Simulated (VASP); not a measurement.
Wanted: the native input for a VASP 6.6.1 run.

```yaml
Task: relaxation of cell and atoms
Functional: PBE
Potentials_or_basis: VASP PAW PBE potentials, release 64 (Rb_sv, H)
Cutoff: 500 eV
k_mesh: 12 × 12 × 4
Occupations: fermi-dirac, width 0.15 eV
Spin: no spin polarisation
Dipole_correction: no
Further_INCAR_settings: ALGO = Normal; EDIFF = 1e-07; IBRION = 2; EDIFFG = -0.001; NSW = 80; ISIF = 3
```

The structure of Rb3H lies in POSCAR:

```
Rb3H
1.0
    4.5883569864      0.0000000000      0.0000000000
   -2.2941784932      3.9736337118      0.0000000000
    0.0000000000      0.0000000000     12.2487910000
Rb H
3 1
Direct
    0.0000000000      0.0000000000      0.0000000000
    0.3333333333      0.6666666667      0.3589330000
    0.6666666667      0.3333333333      0.6410670000
    0.0000000000      0.0000000000      0.5000000000
```

One way to write it, as run:

INCAR

```
SYSTEM = Rb3H
PREC     = Accurate       ! precision mode
ENCUT    = 500            ! plane-wave cutoff, eV
EDIFF    = 1E-7           ! SCF threshold, eV
ISMEAR   = -1             ! smearing method
SIGMA    = 0.15           ! smearing width, eV
LREAL    = .False.        ! projectors in reciprocal space
LASPH    = .True.         ! aspherical terms in the spheres
NELM     = 120            ! most SCF steps
ALGO     = Normal         ! electronic algorithm
ISIF     = 3              ! what is computed and relaxed
LWAVE    = .False.        ! write WAVECAR
LCHARG   = .False.        ! write CHGCAR
GGA      = PE             ! functional
IBRION   = 2              ! ionic algorithm
NSW      = 80             ! ionic steps
EDIFFG   = -0.001         ! ionic threshold
GGA_COMPAT= .False.      
NELMIN   = 4
```

KPOINTS

```
Automatic mesh
0
Gamma
  12 12 4
  0 0 0
```

Potentials or basis: VASP PAW PBE potentials, release 64 (Rb_sv, H).

Launch:

```console
$ cat potpaw_PBE.64/Rb_sv/POTCAR potpaw_PBE.64/H/POTCAR > POTCAR
$ mpirun -np 1 vasp_std > vasp.out
```

Results of the run:

```yaml
Relaxed_volume: 55.86 Å³/atom
Relaxed_cell: a = 4.612 Å, b = 4.612 Å, c = 12.129 Å, α = 90.00°, β = 90.00°, γ = 120.00°
Space_group_after_relaxing_to_0.1_Å: P-3m1 (No. 164)
Energy_gained_by_relaxing: 0.3 meV/atom
Ionic_steps: 8
Pressure_after_relaxing: 0.0 GPa
Band_gap_on_the_k_mesh: zero (bands 14 and 15 overlap by 2.02 eV)
```

Wall time 19 min on 1 thread of Oxide Virtual Turin-like Processor (shared host), peak memory 0.46 GiB.
